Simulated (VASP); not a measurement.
# Rh (Im-3m) in VASP: a series of runs, part 2 of 2

VASP 6.6.1.

## 3. Relaxation of volume and atoms at fixed shape, PBE

This run uses another cell than the first one, of 13.64 Å³/atom.

Input file INCAR:

```
SYSTEM = Rh
PREC = Accurate ; ENCUT = 500
EDIFF = 1E-7 ; ISMEAR = 1
SIGMA = 0.1 ; LREAL = .FALSE.
LASPH = .TRUE. ; NELM = 120
ALGO = Normal ; ISIF = 8
LWAVE = .FALSE. ; LCHARG = .FALSE.
GGA = PE ; IBRION = 2
NSW = 80 ; EDIFFG = -0.01
GGA_COMPAT = .FALSE. ; NELMIN = 4
```

Input file KPOINTS:

```
regular mesh
0
G
  22 22 22
  0 0 0
```

Input file POSCAR:

```
Rh
1.0
   -1.5050000000      1.5050000000      1.5050000000
    1.5050000000     -1.5050000000      1.5050000000
    1.5050000000      1.5050000000     -1.5050000000
Rh
1
Direct
    0.0000000000      0.0000000000      0.0000000000
```

Potentials or basis: VASP PAW PBE potentials, release 64 (Rh_pv).

The run is started by

```sh
> cat potpaw_PBE.64/Rh_pv/POTCAR > POTCAR
> mpirun -np 1 vasp_std > vasp.out
```

OUTCAR:

```text
SYSTEM = Rh
   PREC = Accurate
   ENCUT = 500
   EDIFF = 1E-7
   ISMEAR = 1
   LREAL = .FALSE.
   LASPH = .TRUE.
   NELM = 120
   ISIF = 8
   GGA = PE
   IBRION = 2
   NSW = 80
   EDIFFG = -0.01
   NELMIN = 4

 ion  position               nearest neighbor table
   1  0.000  0.000  0.000-

  LATTYP: Found a body centered cubic cell.
 ALAT       =     3.0100000000

  Lattice vectors:

 A1 = (  -1.5050000000,   1.5050000000,   1.5050000000)
 A2 = (   1.5050000000,  -1.5050000000,   1.5050000000)
 A3 = (   1.5050000000,   1.5050000000,  -1.5050000000)

Analysis of symmetry for initial positions (statically):
=====================================================================
 Subroutine PRICEL returns:
 Original cell was already a primitive cell.

 Routine SETGRP: Setting up the symmetry group for a
 body centered cubic supercell.

 Subroutine GETGRP returns: Found 48 space group operations
 (whereof 48 operations were pure point group operations)
 out of a pool of 48 trial point group operations.

The static configuration has the point symmetry O_h .

Analysis of symmetry for dynamics (positions and initial velocities):
=====================================================================
 Subroutine PRICEL returns:
 Original cell was already a primitive cell.

 Routine SETGRP: Setting up the symmetry group for a
 body centered cubic supercell.

 Subroutine GETGRP returns: Found 48 space group operations
 (whereof 48 operations were pure point group operations)
 out of a pool of 48 trial point group operations.

The dynamic configuration has the point symmetry O_h .

 Subroutine INISYM returns: Found 48 space group operations
 (whereof 48 operations are pure point group operations),
 and found     1 'primitive' translations

----------------------------------------------------------------------------------------

[... 118 lines left out ...]
   IVDW    =     0    specifies the selected vdW correction
   LEPSILON=     F    determine dielectric tensor
   LRPA    =     F    only Hartree local field effects (RPA)
 conjugate gradient relaxation of ions
 non-spin polarized calculation
 Methfessel and Paxton  Order N= 1 SIGMA  =   0.10
  energy-cutoff  :      500.00
  volume of cell :       13.64
 maximum number of plane-waves:       370
   NGX =  9   NGY =  9   NGZ =  9

--------------------------------------- Ionic step        1  -------------------------------------------

 number of electron      14.9999994 magnetization

 Free energy of the ion-electron system (eV)
  ---------------------------------------------------
  ext. energy  EPLUGINS =         0.00000000
  ---------------------------------------------------
  free energy    TOTEN  =        -6.86252003 eV

  energy without entropy =       -6.86092877  energy(sigma->0) =       -6.86198961

------------------------ aborting loop because EDIFF is reached ----------------------------------------

  FORCE on cell =-STRESS in cart. coord.  units (eV):
  Direction    XX          YY          ZZ          XY          YZ          ZX
  --------------------------------------------------------------------------------------
  -------------------------------------------------------------------------------------
  Total        1.3721102      1.3721102      1.3721102     -0.0000000     -0.0000000     -0.0000000
  in kB      161.2241432    161.2241432    161.2241432     -0.0000000     -0.0000000     -0.0000000
  external PRESSURE =     161.2241432 kB  Pullay stress =       0.0000000 kB
[... 22 lines left out ...]
--------------------------------------- Ionic step        2  -------------------------------------------

 number of electron      14.9999996 magnetization

 E-fermi :   8.6903     XC(G=0): -12.8591

 val. band max:        8.6901342383   @ k =  -0.4545   0.4545   0.3636
 cond. band min:       8.6903805143   @ k =  -0.1364   0.1818   0.0909
 fundamental gap:      0.0002462759
 Fermi energy:         8.6902758811

 k-point     1 :       0.0000    0.0000    0.0000
  band No.  band energies     occupation
      1     -37.0904      2.00000
      2     -37.0904      2.00000
      3     -37.0904      2.00000
      4       2.1832      2.00000
      5       6.4693      2.00000
      6       6.4693      2.00000
      7       6.4693      2.00000
      8       8.3861      2.00015
      9       8.3861      2.00015
     10      26.8473      0.00000
     11      26.8473      0.00000
[... 391 lines left out ...]
--------------------------------------- Ionic step        4  -------------------------------------------

 number of electron      15.0000005 magnetization

 Free energy of the ion-electron system (eV)
  ---------------------------------------------------
  ext. energy  EPLUGINS =         0.00000000
  ---------------------------------------------------
  free energy    TOTEN  =        -6.90189518 eV

  energy without entropy =       -6.90018473  energy(sigma->0) =       -6.90132503

 E-fermi :  10.8045     XC(G=0): -13.6847

 val. band max:       10.8028064649   @ k =  -0.1364   0.1818   0.0909
 cond. band min:      10.8046507208   @ k =   0.2727   0.1364  -0.0000
 fundamental gap:      0.0018442558
 Fermi energy:        10.8044765699

 k-point     1 :       0.0000    0.0000    0.0000
  band No.  band energies     occupation
      1     -35.1447      2.00000
      2     -35.1447      2.00000
      3     -35.1447      2.00000
      4       3.4125      2.00000
      5       8.0827      2.00000
      6       8.0827      2.00000
      7       8.0827      2.00000
      8      10.4075      2.00000
      9      10.4075      2.00000
     10      29.2636      0.00000
     11      29.2636      0.00000
[... 350 lines left out ...]
  FREE ENERGIE OF THE ION-ELECTRON SYSTEM (eV)
  ---------------------------------------------------
  free  energy   TOTEN  =        -6.9018951800 eV

  energy  without entropy=       -6.9001847320  energy(sigma->0) =       -6.90132503

 reached required accuracy - stopping structural energy minimisation
```

CONTCAR:

```text
Rh
   1.00000000000000
    -1.5351376498253757    1.5351376498253757    1.5351376498253757
     1.5351376498253757   -1.5351376498253757    1.5351376498253757
     1.5351376498253757    1.5351376498253757   -1.5351376498253757
  Rh
     1
Direct
     0.0000000000000000    0.0000000000000000    0.0000000000000000

  0.00000000E+00  0.00000000E+00  0.00000000E+00
```

Wall time 88 s (1 thread of Intel Xeon 8259CL, shared host); peak memory 0.17 GiB.

What came out:

```yaml
Free_energy: -6.9019 eV
Relaxed_volume: 14.47 Å³/atom
Relaxed_cell: a = 2.659 Å, b = 2.659 Å, c = 2.659 Å, α = 109.47°, β = 109.47°, γ = 109.47°
Space_group_after_relaxing_to_0.1_Å: Im-3m (No. 229)
Energy_gained_by_relaxing: 39.4 meV/atom
Ionic_steps: 4
Pressure_after_relaxing: -0.1 GPa
Band_gap_on_the_k_mesh: zero (an odd number of electrons rules out a gap without spin polarisation)
```

Step by step:
```
step  energy change (eV)  largest force (eV/Å)  pressure (GPa)  volume (Å³)
   1              0.0000                0.0000           16.12        13.64
   2              0.1246                0.0000          -22.27        16.53
   3             -0.0393                0.0000           -0.66        14.51
   4             -0.0394                0.0000           -0.06        14.47
```

Final structure:
```cif
data_structure
_symmetry_space_group_name_H-M 'P 1'
_symmetry_Int_Tables_number 1
_cell_length_a 2.6589
_cell_length_b 2.6589
_cell_length_c 2.6589
_cell_angle_alpha 109.471
_cell_angle_beta 109.471
_cell_angle_gamma 109.471
_cell_volume 14.47
loop_
_atom_site_label
_atom_site_type_symbol
_atom_site_fract_x
_atom_site_fract_y
_atom_site_fract_z
_atom_site_occupancy
Rh1 Rh 0.00000 0.00000 0.00000 1
```

Levels at points of the mesh, in eV from the Fermi level:
| k point | band 5 | band 6 | band 7 | band 8 | band 9 | band 10 |
| --- | --- | --- | --- | --- | --- | --- |
| (0.00, 0.00, 0.00) | -2.72 | -2.72 | -2.72 | -0.40 | -0.40 | 18.46 |
| (0.50, 0.00, 0.00) | -4.16 | -0.46 | -0.07 | 1.38 | 1.55 | 9.03 |
| (0.50, 0.50, 0.50) | -5.49 | 1.07 | 1.07 | 1.07 | 9.35 | 9.35 |
